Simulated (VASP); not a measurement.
# TaN (P-6m2) in VASP: single point with r2SCAN

Aim: the single point of TaN with r2SCAN.

All numbers are computed with VASP 6.6.1; they aren't measurements. Logs are shortened: lines on timing, memory, paths and dates and some standing lists are left out, and cuts for length are marked.

## Step 1: The cell of the first run

It takes space group P-6m2 (No. 187, hexagonal). The conventional cell has a = 2.936 Å, b = 2.936 Å, c = 2.885 Å, α = 90.00°, β = 90.00°, γ = 120.00°. Ta (site symmetry -6m2) has 6 N at 2.23 Å and 8 Ta at 2.88 to 2.94 Å within 3.0 Å. N (site symmetry -6m2) has 6 Ta at 2.23 Å and 8 N at 2.88 to 2.94 Å within 3.0 Å.

## Step 2: Single point, r2SCAN

Contents of POSCAR:

```
TaN
1.0
    2.9361627325      0.0000000000      0.0000000000
   -1.4680813663      2.5427915160      0.0000000000
    0.0000000000      0.0000000000      2.8846138354
Ta N
1 1
Direct
    0.3333333333      0.6666666667      0.5000000000
    0.0000000000      0.0000000000      0.0000000000
```

Contents of INCAR.step1:

```
PREC = Accurate ; ENCUT = 660
ISMEAR = 0 ; SIGMA = 0.1
LREAL = False ; LASPH = True
NELM = 120 ; NBANDS = 15
GGA = PE ; ALGO = Normal
EDIFF = 1E-5 ; LWAVE = True
LCHARG = False ; GGA_COMPAT = False
```

Contents of INCAR.step2:

```
PREC = Accurate ; ENCUT = 660
EDIFF = 1E-6 ; ISMEAR = 0
SIGMA = 0.1 ; LREAL = False
LASPH = True ; NELM = 120
ALGO = Normal ; ISIF = 2
LWAVE = False ; LCHARG = False
METAGGA = R2SCAN ; LMIXTAU = True
NBANDS = 15 ; ISTART = 1
GGA_COMPAT = False
```

Contents of KPOINTS:

```
Automatic mesh
0
Gamma
  24 24 20
```

Potentials or basis: VASP PAW PBE potentials, release 64 (Ta_pv, N).

On the command line:

```console
> cat potpaw_PBE.64/Ta_pv/POTCAR potpaw_PBE.64/N/POTCAR > POTCAR
> cp INCAR.step1 INCAR
> mpirun -np 1 vasp_std > vasp.out
> cp INCAR.step2 INCAR
> mpirun -np 1 vasp_std > vasp.out
```

OUTCAR:

```text
PREC = Accurate
   ENCUT = 660
   EDIFF = 1E-6
   ISMEAR = 0
   LREAL = False
   LASPH = True
   NELM = 120
   ISIF = 2
   METAGGA = R2SCAN
   ISTART = 1

 ion  position               nearest neighbor table
   1  0.333  0.667  0.500-   2 2.23   2 2.23   2 2.23   2 2.23   2 2.23   2 2.23
   2  0.000  0.000  0.000-   1 2.23   1 2.23   1 2.23   1 2.23   1 2.23   1 2.23

  LATTYP: Found a hexagonal cell.
 ALAT       =     2.9361627325
 C/A-ratio  =     0.9824434468

  Lattice vectors:

 A1 = (   2.9361627325,   0.0000000000,   0.0000000000)
 A2 = (  -1.4680813663,   2.5427915160,   0.0000000000)
 A3 = (   0.0000000000,   0.0000000000,   2.8846138354)

Analysis of symmetry for initial positions (statically):
=====================================================================
 Subroutine PRICEL returns:
 Original cell was already a primitive cell.

 Routine SETGRP: Setting up the symmetry group for a
 hexagonal supercell.

 Subroutine GETGRP returns: Found 12 space group operations
 (whereof 12 operations were pure point group operations)
 out of a pool of 24 trial point group operations.

The static configuration has the point symmetry D_3h.

Analysis of symmetry for dynamics (positions and initial velocities):
=====================================================================
 Subroutine PRICEL returns:
 Original cell was already a primitive cell.

 Routine SETGRP: Setting up the symmetry group for a
 hexagonal supercell.

 Subroutine GETGRP returns: Found 12 space group operations
 (whereof 12 operations were pure point group operations)
 out of a pool of 24 trial point group operations.

The dynamic configuration has the point symmetry D_3h.

 Subroutine INISYM returns: Found 12 space group operations
 (whereof 12 operations are pure point group operations),
 and found     1 'primitive' translations

----------------------------------------------------------------------------------------

                                     Primitive cell

  volume of cell :      21.5367

  direct lattice vectors                    reciprocal lattice vectors
     2.936162733  0.000000000  0.000000000     0.340580578  0.196634288  0.000000000
    -1.468081366  2.542791516  0.000000000     0.000000000  0.393268577  0.000000000
     0.000000000  0.000000000  2.884613835     0.000000000  0.000000000  0.346666853

  length of vectors
     2.936162733  2.936162733  2.884613835     0.393268577  0.393268577  0.346666853

  position of ions in fractional coordinates (direct lattice)
     0.333333333  0.666666667  0.500000000
     0.000000000  0.000000000  0.000000000

  ion indices of the primitive-cell ions
   primitive index   ion index
                 1           1
                 2           2

----------------------------------------------------------------------------------------

 KPOINTS: Automatic mesh

Automatic generation of k-mesh.
 Grid dimensions read from file:
 generate k-points for:   24   24   20

 Generating k-lattice:

  Cartesian coordinates                     Fractional coordinates (reciprocal lattice)
     0.014190857  0.008193095  0.000000000     0.041666667 -0.000000000  0.000000000
     0.000000000  0.016386191  0.000000000     0.000000000  0.041666667  0.000000000
     0.000000000  0.000000000  0.017333343     0.000000000  0.000000000  0.050000000

  Length of vectors
     0.016386191  0.016386191  0.017333343

  Shift w.r.t. Gamma in fractional coordinates (k-lattice)
     0.000000000  0.000000000  0.000000000

 Subroutine IBZKPT returns following result:
 ===========================================

 Found    671 irreducible k-points:

 Following reciprocal coordinates:
            Coordinates               Weight
  0.000000  0.000000  0.000000      1.000000
  0.041667 -0.000000  0.000000      6.000000
  0.083333 -0.000000  0.000000      6.000000
  0.125000  0.000000  0.000000      6.000000
  0.166667 -0.000000  0.000000      6.000000
  0.208333 -0.000000  0.000000      6.000000
[... 16 lines left out ...]
  0.416667  0.041667  0.000000     12.000000
  0.458333  0.041667  0.000000     12.000000
 [... further k-points ...]
   k-points           NKPTS =    671   k-points in BZ     NKDIM =    671   number of bands    NBANDS=     15
   number of dos      NEDOS =    301   number of ions     NIONS =      2
   total plane-waves  NPLWV =  18816
   dimension x,y,z NGX =    28 NGY =   28 NGZ =   24
   dimension x,y,z NGXF=    56 NGYF=   56 NGZF=   48
   ions per type =               1   1
   NGX,Y,Z   is equivalent  to a cutoff of  15.85, 15.85, 13.83 a.u.
   NGXF,Y,Z  is equivalent  to a cutoff of  31.71, 31.71, 27.66 a.u.
 SYSTEM =  unknown system
   PREC   = accura    normal or accurate (medium, high low for compatibility)
   ISTART =      1    job   : 0-new  1-cont  2-samecut
   ICHARG =      0    charge: 1-file 2-atom 10-const
   ISPIN  =      1    spin polarized calculation?
   LNONCOLLINEAR =      F non collinear calculations
   LSORBIT =      F    spin-orbit coupling
   LASPH  =      T    aspherical Exc in radial PAW
   ENCUT  =  660.0 eV  48.51 Ry    6.96 a.u.   6.15  6.15  6.04*2*pi/ulx,y,z
   NELM   =    120;   NELMIN=  2; NELMDL=  0     # of ELM steps
   EDIFF  = 0.1E-05   stopping-criterion for ELM
   LREAL  =      F    real-space projection
   EDIFFG = 0.1E-04   stopping-criterion for IOM
   NSW    =      0    number of steps for IOM
   IBRION =     -1    ionic relax: 0-MD 1-quasi-New 2-CG
   NFREE  =      0    steps in history (QN), initial steepest desc. (CG)
   ISIF   =      2    stress and relaxation
   ISYM   =      2    0-nonsym 1-usesym 2-fastsym
   POTIM  = 0.5000    time-step for ionic-motion
   TEBEG  =    0.0;   TEEND  =   0.0 temperature during run
   PSTRESS=    0.0 pullay stress
   NELECT =      16.0000    total number of electrons
   NUPDOWN=      -1.0000    fix difference up-down
   EMIN   =  10.00;   EMAX   =-10.00  energy-range for DOS
   EFERMI =   0.00;   METHOD = LEGACY
   ISMEAR =     0;   SIGMA  =   0.10  broadening in eV -4-tet -1-fermi 0-gaus
   EFERMI_NEDOS =   21; number of points for ismear=-14 and -15
   IALGO  =     38    algorithm
   IMIX   =      4    mixing-type and parameters
     AMIX     =   0.40;   BMIX     =  1.00
     AMIX_MAG =   1.60;   BMIX_MAG =  1.00
  volume/ion in A,a.u.               =      10.77        72.67
  Fermi-wavevector in a.u.,A,eV,Ry     =   1.482707  2.801910 29.911316  2.198420
  Thomas-Fermi vector in A             =   2.596459
   LORBIT       =      0    0 simple, 1 ext, 2 COOP (PROOUT), +10 PAW based schemes
   METAGGA = R2SCAN    functional components
   LHFCALC =     F    Hartree Fock is set to
   AEXX    =    0.0000 exact exchange contribution
   IVDW    =     0    specifies the selected vdW correction
   LEPSILON=     F    determine dielectric tensor
   LRPA    =     F    only Hartree local field effects (RPA)
 non-spin polarized calculation
 Gauss-broadening in eV      SIGMA  =   0.10
  energy-cutoff  :      660.00
  volume of cell :       21.54
 maximum number of plane-waves:       849
 NGX is ok and might be reduce to    28

 number of electron      15.9999999 magnetization

 Free energy of the ion-electron system (eV)
  ---------------------------------------------------
  ext. energy  EPLUGINS =         0.00000000
  ---------------------------------------------------
  free energy    TOTEN  =       -60.39625230 eV

  energy without entropy =      -60.39595467  energy(sigma->0) =      -60.39610348

 E-fermi :   8.2179     XC(G=0): -14.3522

 val. band max:        8.2035860924   @ k =   0.0417  -0.0000   0.5000
 cond. band min:       8.2249128871   @ k =   0.0417  -0.0000   0.4500
 fundamental gap:      0.0213267947
 Fermi energy:         8.2179213296

 k-point     1 :       0.0000    0.0000    0.0000
  band No.  band energies     occupation
      1     -27.9166      2.00000
      2     -27.6520      2.00000
      3     -27.6520      2.00000
      4     -10.5879      2.00000
      5       3.4030      2.00000
      6       3.4030      2.00000
      7       3.8237      2.00000
      8       5.0711      2.00000
      9      10.7286      0.00000
     10      11.9760      0.00000
     11      11.9760      0.00000
     12      12.4561      0.00000
     13      12.4561      0.00000
     14      18.8321      0.00000
     15      22.2602      0.00000

 k-point     2 :       0.0417   -0.0000    0.0000
  band No.  band energies     occupation
      1     -27.9141      2.00000
      2     -27.6720      2.00000
      3     -27.6562      2.00000
      4     -10.5512      2.00000
      5       3.2850      2.00000
      6       3.4313      2.00000
      7       3.8779      2.00000
      8       5.0168      2.00000
      9      10.8721      0.00000
     10      11.8955      0.00000
     11      11.9810      0.00000
     12      12.4367      0.00000
     13      12.5085      0.00000
     14      18.8320      0.00000
     15      22.2482      0.00000

 k-point     3 :       0.0833   -0.0000    0.0000
  band No.  band energies     occupation
      1     -27.9068      2.00000
      2     -27.7301      2.00000
      3     -27.6685      2.00000
      4     -10.4432      2.00000
      5       2.9759      2.00000
      6       3.5141      2.00000
      7       4.0205      2.00000
      8       4.8628      2.00000
      9      11.2548      0.00000
     10      11.6872      0.00000
     11      11.9990      0.00000
     12      12.3804      0.00000
     13      12.6540      0.00000
     14      18.8321      0.00000
     15      22.2149      0.00000

 k-point     4 :       0.1250    0.0000    0.0000
  band No.  band energies     occupation
      1     -27.8951      2.00000
      2     -27.8215      2.00000
      3     -27.6880      2.00000
      4     -10.2710      2.00000
      5       2.5466      2.00000
      6       3.6440      2.00000
      7       4.2309      2.00000
      8       4.6317      2.00000
      9      11.2992      0.00000
     10      11.9020      0.00000
     11      12.0384      0.00000
     12      12.2923      0.00000
     13      12.8625      0.00000
     14      18.8322      0.00000
     15      22.1746      0.00000
[... 307 lines left out ...]
 k-point    22 :       0.3750    0.0417    0.0000
  band No.  band energies     occupation
      1     -28.6196      2.00000
      2     -27.8802      2.00000
      3     -27.7828      2.00000
      4      -8.5483      2.00000
      5      -0.1012      2.00000
      6       2.9434      2.00000
      7       4.4149      2.00000
      8       5.1138      2.00000
      9      11.4029      0.00000
     10      11.4725      0.00000
     11      13.3138      0.00000
     12      13.9101      0.00000
     13      15.6958      0.00000
     14      18.8288      0.00000
     15      21.8526      0.00000

 k-point    23 :       0.4167    0.0417    0.0000
  band No.  band energies     occupation
      1     -28.6837      2.00000
      2     -27.8963      2.00000
      3     -27.7731      2.00000
      4      -8.3880      2.00000
      5      -0.2727      2.00000
      6       2.8254      2.00000
      7       4.3698      2.00000
      8       5.1112      2.00000
      9      11.3336      0.00000
     10      11.9554      0.00000
     11      13.4291      0.00000
     12      13.9285      0.00000
     13      16.1013      0.00000
     14      18.8251      0.00000
     15      21.0100      0.00000

 k-point    24 :       0.4583    0.0417    0.0000
  band No.  band energies     occupation
      1     -28.7166      2.00000
      2     -27.9045      2.00000
      3     -27.7680      2.00000
      4      -8.3038      2.00000
      5      -0.3597      2.00000
      6       2.7654      2.00000
      7       4.3317      2.00000
      8       5.1142      2.00000
      9      11.2980      0.00000
     10      12.2810      0.00000
     11      13.4465      0.00000
     12      13.9348      0.00000
     13      16.3970      0.00000
     14      18.8200      0.00000
     15      20.4257      0.00000

 [... further k-points ...]
[... 5 lines left out ...]
  --------------------------------------------------------------------------------------
  -------------------------------------------------------------------------------------
  Total        0.2094401      0.2094401      0.2367518     -0.0000000      0.0000000     -0.0000000
  in kB       15.5808784     15.5808784     17.6126719     -0.0000000      0.0000000     -0.0000000
  external PRESSURE =      16.2581429 kB  Pullay stress =       0.0000000 kB

 VOLUME and BASIS-vectors are now :
 -----------------------------------------------------------------------------
  energy-cutoff  :      660.00
  volume of cell :       21.54
      direct lattice vectors                 reciprocal lattice vectors
     2.936162733  0.000000000  0.000000000     0.340580578  0.196634288  0.000000000
    -1.468081366  2.542791516  0.000000000     0.000000000  0.393268577  0.000000000
     0.000000000  0.000000000  2.884613835     0.000000000  0.000000000  0.346666853

 POSITION                                       TOTAL-FORCE (eV/Angst)
 -----------------------------------------------------------------------------------
     -0.00000      1.69519      1.44231        -0.000000      0.000000      0.000000
      0.00000      0.00000      0.00000         0.000000     -0.000000      0.000000
 -----------------------------------------------------------------------------------
    total drift:                                0.000000     -0.000000     -0.000000

  FREE ENERGIE OF THE ION-ELECTRON SYSTEM (eV)
  ---------------------------------------------------
  free  energy   TOTEN  =       -60.3962522984 eV

  energy  without entropy=      -60.3959546685  energy(sigma->0) =      -60.39610348
```

It took 34 min on 1 thread of Oxide Virtual Turin-like, shared host; peak memory 0.39 GiB.

Results:

* Free energy: -60.3963 eV
* Pressure: 1.6 GPa
* Band gap on the k mesh: zero (bands 8 and 9 overlap by 0.48 eV)

Caveat: the PAW data sets were made with another functional, which shifts forces and pressure a little; spin-orbit coupling is left out, which moves the levels of the heavy elements.

The gap in the log of VASP goes by the Fermi energy; the results here count the filled bands.